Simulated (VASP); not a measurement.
# GaAs (F-43m) in VASP: further runs, part 2 of 2

VASP 6.6.1. The steps go on from the part before.

## (3) Single point, PBE

INCAR reads:

```
SYSTEM = GaAs
PREC = Accurate ; ENCUT = 500
EDIFF = 1E-6 ; ISMEAR = 0
SIGMA = 0.01 ; LREAL = .False.
LASPH = .True. ; NELM = 120
ALGO = Normal ; ISIF = 2
LWAVE = .False. ; LCHARG = .True.
GGA = PE ; LELF = .True.
LVHAR = .True. ; NBANDS = 16
GGA_COMPAT = .False.
```

KPOINTS reads:

```
regular mesh
0
Gamma
  5 5 5
  0 0 0
```

POSCAR reads:

```
GaAs
1.0
    0.0000000000      2.8330831934      2.8330831934
    2.8330831934      0.0000000000      2.8330831934
    2.8330831934      2.8330831934      0.0000000000
Ga As
1 1
Direct
    0.0000000000      0.0000000000      0.0000000000
    0.2500000000      0.2500000000      0.2500000000
```

Potentials or basis: VASP PAW PBE potentials, release 64 (Ga_d, As).

Run with:

```bash
cat potpaw_PBE.64/Ga_d/POTCAR potpaw_PBE.64/As/POTCAR > POTCAR
mpirun -np 1 vasp_std > vasp.out
```

OUTCAR:

```text
SYSTEM = GaAs
   PREC = Accurate
   ENCUT = 500
   EDIFF = 1E-6
   ISMEAR = 0
   LREAL = .False.
   LASPH = .True.
   NELM = 120
   ISIF = 2
   GGA = PE

 ion  position               nearest neighbor table
   1  0.000  0.000  0.000-   2 2.45   2 2.45   2 2.45   2 2.45
   2  0.250  0.250  0.250-   1 2.45   1 2.45   1 2.45   1 2.45

  LATTYP: Found a face centered cubic cell.
 ALAT       =     5.6661663868

  Lattice vectors:

 A1 = (   0.0000000000,   2.8330831934,   2.8330831934)
 A2 = (   2.8330831934,   0.0000000000,   2.8330831934)
 A3 = (   2.8330831934,   2.8330831934,   0.0000000000)

Analysis of symmetry for initial positions (statically):
=====================================================================
 Subroutine PRICEL returns:
 Original cell was already a primitive cell.

 Routine SETGRP: Setting up the symmetry group for a
 face centered cubic supercell.

 Subroutine GETGRP returns: Found 24 space group operations
 (whereof 24 operations were pure point group operations)
 out of a pool of 48 trial point group operations.

The static configuration has the point symmetry T_d .

Analysis of symmetry for dynamics (positions and initial velocities):
=====================================================================
 Subroutine PRICEL returns:
 Original cell was already a primitive cell.

 Routine SETGRP: Setting up the symmetry group for a
 face centered cubic supercell.

 Subroutine GETGRP returns: Found 24 space group operations
 (whereof 24 operations were pure point group operations)
 out of a pool of 48 trial point group operations.

The dynamic configuration has the point symmetry T_d .

 Subroutine INISYM returns: Found 24 space group operations
 (whereof 24 operations are pure point group operations),
 and found     1 'primitive' translations

[... 94 lines left out ...]
   ISMEAR =     0;   SIGMA  =   0.01  broadening in eV -4-tet -1-fermi 0-gaus
   EFERMI_NEDOS =   21; number of points for ismear=-14 and -15
   IALGO  =     38    algorithm
   IMIX   =      4    mixing-type and parameters
     AMIX     =   0.40;   BMIX     =  1.00
     AMIX_MAG =   1.60;   BMIX_MAG =  1.00
  volume/ion in A,a.u.               =      22.74       153.45
  Fermi-wavevector in a.u.,A,eV,Ry     =   1.201978  2.271408 19.657016  1.444750
  Thomas-Fermi vector in A             =   2.337772
   LORBIT       =      0    0 simple, 1 ext, 2 COOP (PROOUT), +10 PAW based schemes
   GGA     = PE    functional components
   LHFCALC =     F    Hartree Fock is set to
   AEXX    =    0.0000 exact exchange contribution
   IVDW    =     0    specifies the selected vdW correction
   LEPSILON=     F    determine dielectric tensor
   LRPA    =     F    only Hartree local field effects (RPA)
 non-spin polarized calculation
 Gauss-broadening in eV      SIGMA  =   0.01
  energy-cutoff  :      500.00
  volume of cell :       45.48
 maximum number of plane-waves:      1170
 NGX is ok and might be reduce to    30

 number of electron      17.9999990 magnetization

 Free energy of the ion-electron system (eV)
  ---------------------------------------------------
  ext. energy  EPLUGINS =         0.00000000
  ---------------------------------------------------
  free energy    TOTEN  =        -8.19465827 eV

  energy without entropy =       -8.19465827  energy(sigma->0) =       -8.19465827

 E-fermi :   3.9357     XC(G=0):  -9.5473

 val. band max:        3.8904989463   @ k =   0.0000   0.0000   0.0000
 cond. band min:       4.3557117358   @ k =   0.0000   0.0000   0.0000
 fundamental gap:      0.4652127894
 Fermi energy:         3.9356971118

 k-point     1 :       0.0000    0.0000    0.0000
  band No.  band energies     occupation
      1     -10.9307      2.00000
      2     -10.9307      2.00000
      3     -10.9307      2.00000
      4     -10.8537      2.00000
      5     -10.8537      2.00000
      6      -8.7889      2.00000
[... 167 lines left out ...]
      3     -10.8911      2.00000
      4     -10.8643      2.00000
      5     -10.8487      2.00000
      6      -6.5271      2.00000
[... 8 lines left out ...]
     15      15.0654      0.00000
     16      17.7413      0.00000

------------------------ aborting loop because EDIFF is reached ----------------------------------------

  FORCE on cell =-STRESS in cart. coord.  units (eV):
  Direction    XX          YY          ZZ          XY          YZ          ZX
  --------------------------------------------------------------------------------------
  -------------------------------------------------------------------------------------
  Total        0.8437834      0.8437834      0.8437834      0.0000000     -0.0000000      0.0000000
  in kB       29.7258037     29.7258037     29.7258037      0.0000000     -0.0000000      0.0000000
  external PRESSURE =      29.7258037 kB  Pullay stress =       0.0000000 kB

 VOLUME and BASIS-vectors are now :
 -----------------------------------------------------------------------------
  energy-cutoff  :      500.00
  volume of cell :       45.48
      direct lattice vectors                 reciprocal lattice vectors
     0.000000000  2.833083193  2.833083193    -0.176486169  0.176486169  0.176486169
     2.833083193  0.000000000  2.833083193     0.176486169 -0.176486169  0.176486169
     2.833083193  2.833083193  0.000000000     0.176486169  0.176486169 -0.176486169

 POSITION                                       TOTAL-FORCE (eV/Angst)
 -----------------------------------------------------------------------------------
      0.00000      0.00000      0.00000         0.000000     -0.000000     -0.000000
      1.41654      1.41654      1.41654         0.000000      0.000000      0.000000
 -----------------------------------------------------------------------------------
    total drift:                               -0.000000     -0.000000      0.000000

  FREE ENERGIE OF THE ION-ELECTRON SYSTEM (eV)
  ---------------------------------------------------
  free  energy   TOTEN  =        -8.1946582689 eV

  energy  without entropy=       -8.1946582689  energy(sigma->0) =       -8.19465827
```

OSZICAR:

```text
N       E                     dE             d eps       ncg     rms          rms(c)
DAV:   1     0.810587970911E+02    0.81059E+02   -0.88191E+03   328   0.144E+03
DAV:   2    -0.200588429234E+01   -0.83065E+02   -0.79385E+02   360   0.307E+02
DAV:   3    -0.827517735069E+01   -0.62693E+01   -0.62503E+01   408   0.653E+01
DAV:   4    -0.836261229524E+01   -0.87435E-01   -0.87427E-01   384   0.856E+00
DAV:   5    -0.836379706803E+01   -0.11848E-02   -0.11848E-02   416   0.924E-01    0.291E+00
DAV:   6    -0.821362595808E+01    0.15017E+00   -0.22231E-01   488   0.802E+00    0.176E+00
DAV:   7    -0.819296168765E+01    0.20664E-01   -0.68176E-02   392   0.185E+00    0.569E-01
DAV:   8    -0.819406058513E+01   -0.10989E-02   -0.10999E-02   376   0.117E+00    0.113E-01
DAV:   9    -0.819452303153E+01   -0.46245E-03   -0.10177E-03   352   0.366E-01    0.512E-02
DAV:  10    -0.819460081093E+01   -0.77779E-04   -0.80042E-05   408   0.930E-02    0.280E-02
DAV:  11    -0.819465795544E+01   -0.57145E-04   -0.79226E-05   336   0.660E-02    0.315E-03
DAV:  12    -0.819465826891E+01   -0.31348E-06   -0.11875E-06   320   0.150E-02
   1 F= -.81946583E+01 E0= -.81946583E+01  d E =-.181751E-12
```

It took 10 s on 1 thread of AMD EPYC (Zen 3), shared host; peak memory 0.13 GiB.

What came out:

```
Free energy            : -8.1947 eV
Pressure               : 3.0 GPa
Band gap on the k mesh : 0.47 eV
```

Caveat: semilocal functionals underestimate gaps, and a narrow one can read as zero.

## (4) Single point, PBE

INCAR reads:

```
SYSTEM = GaAs
  ALGO = Normal
  EDIFF = 1E-6
  ENCUT = 500
  GGA = PE
  GGA_COMPAT = .False.
  ISIF = 2
  ISMEAR = 0
  LASPH = .True.
  LCHARG = .False.
  LREAL = .False.
  LWAVE = .False.
  NBANDS = 16
  NELM = 120
  PREC = Accurate
  SIGMA = 0.01
```

KPOINTS reads:

```
k-points
0
Gamma
  4 4 4
  0 0 0
```

POSCAR is that of step 3.

Run with:

```bash
cat potpaw_PBE.64/Ga_d/POTCAR potpaw_PBE.64/As/POTCAR > POTCAR
mpirun -np 1 vasp_std > vasp.out
```

Run time: 12 s. Hardware: 1 thread of AMD EPYC (Zen 3), shared host; peak memory 0.13 GiB.

The run converged. Its results:

```
Free energy            : -8.0796 eV
Pressure               : 3.2 GPa
Band gap on the k mesh : 0.46 eV
```

Levels at points of the mesh, in eV from the valence-band top:
```tsv
k point	band 7	band 8	band 9	band 10	band 11	band 12
(0.00, 0.00, 0.00)	0.00	0.00	0.00	0.46	3.69	3.69
(0.50, 0.00, 0.00)	-6.63	-1.14	-1.14	0.96	4.60	4.60
(0.50, 0.50, 0.00)	-6.82	-2.67	-2.67	1.45	1.64	10.09
```

Caveat: the k points lie up to 0.48 Å⁻¹ apart; semilocal functionals underestimate gaps, and a narrow one can read as zero. PBE gaps usually lie below the measured ones, often by a third to a half.
